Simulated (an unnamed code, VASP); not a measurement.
# Two plane-wave programs on CoSn

File INCAR:

```
SYSTEM = CoSn
ALGO = Fast
EDIFF = 1E-7
EDIFFG = -0.01
ENCUT = 600
GGA = PE
IBRION = 2
ISIF = 3
ISMEAR = 0
LASPH = .TRUE.
LCHARG = .FALSE.
LREAL = .FALSE.
LWAVE = .FALSE.
NELM = 100
NSW = 100
PREC = Accurate
SIGMA = 0.1
```

KPOINTS

```
k-points
0
G
  12 12 10
  0 0 0
```

File POSCAR:

```
CoSn
1.0
    5.3020146287      0.0000000000      0.0000000000
   -2.6510073143      4.5916793597      0.0000000000
    0.0000000000      0.0000000000      4.2235157732
Co Sn
3 3
Direct
    0.0000000000      0.5000000000      0.0000000000
    0.5000000000      0.5000000000      0.0000000000
    0.5000000000      0.0000000000      0.0000000000
    0.6666666667      0.3333333333      0.5000000000
    0.3333333333      0.6666666667      0.5000000000
    0.0000000000      0.0000000000      0.0000000000
```

Input for the unnamed code:

```yaml
crystal:
  lattice:
    - [5.3020146287, 0.0, 0.0]
    - [-2.6510073143, 4.5916793597, 0.0]
    - [0.0, 0.0, 4.2235157732]
  atoms:
    - { symbol: Co, position: [0.0, 0.5, 0.0] }
    - { symbol: Co, position: [0.5, 0.5, 0.0] }
    - { symbol: Co, position: [0.5, 0.0, 0.0] }
    - { symbol: Sn, position: [0.6666666667, 0.3333333333, 0.5] }
    - { symbol: Sn, position: [0.3333333333, 0.6666666667, 0.5] }
    - { symbol: Sn, position: [0.0, 0.0, 0.0] }
basis:
  ecutwfc: 420
kpoints:
  mp_grid: { grid: [12, 12, 10] }
hamiltonian:
  xc: pbe
scf:
  occupations: { method: gaussian, width: 0.1 }
output:
  forces: true
  stress: true
  eigenvalues: true
  write_density: true
  write_potential: true
  elf: true
  volumetric_format: npy
relax:
  adjacent_minimum: "off"
  f_tol: 0.01
  max_steps: 80
  cell: { stress_tol: 0.05 }
```

Alike in both runs: task relaxation of cell and atoms; functional PBE; k mesh 12 × 12 × 10; occupations gaussian, width 0.1 eV; no spin polarisation.

```csv
,VASP,unnamed code
version,VASP 6.6.1,unnamed code
potentials or method,"VASP PAW PBE potentials, release 64 (Co, Sn_d)","scalar-relativistic, plane waves, PAW"
plane-wave cutoff (eV),600,420
valence electrons in the cell,69,93
```

|  | VASP | unnamed code | unnamed code less VASP |
| --- | --- | --- | --- |
| gap on the k mesh at the Fermi level, each at its own relaxed structure (eV) | none | none | - |
| relaxed volume (Å³/atom) | 17.12 | 17.13 | +0.011 |
| relaxed length of the cell vector where the two differ most in proportion (Å) | 4.230 | 4.233 | +0.0024 |

A gap of «none» marks a metal or a gap that the smearing closes. VASP's potentials hold 69 valence electrons a cell and the unnamed code's 93, so a difference there can come from the potentials and not from the codes.

Run times:

- unnamed code: 5.5 min of wall time on 1 thread of an Intel Xeon at 2.5 GHz (Skylake/Cascade Lake), started by `dft run input.yaml --threads 1 --pin off --max-ram 2560MiB --backend cpu --events-out ev --progress --plain --runs-dir out`.

Each time is that of a single run on a host shared with other jobs, which can slow it. The unnamed code's time covers its whole relaxation, of 4 steps. The unnamed code was a development build. These times show the scale of the cost.
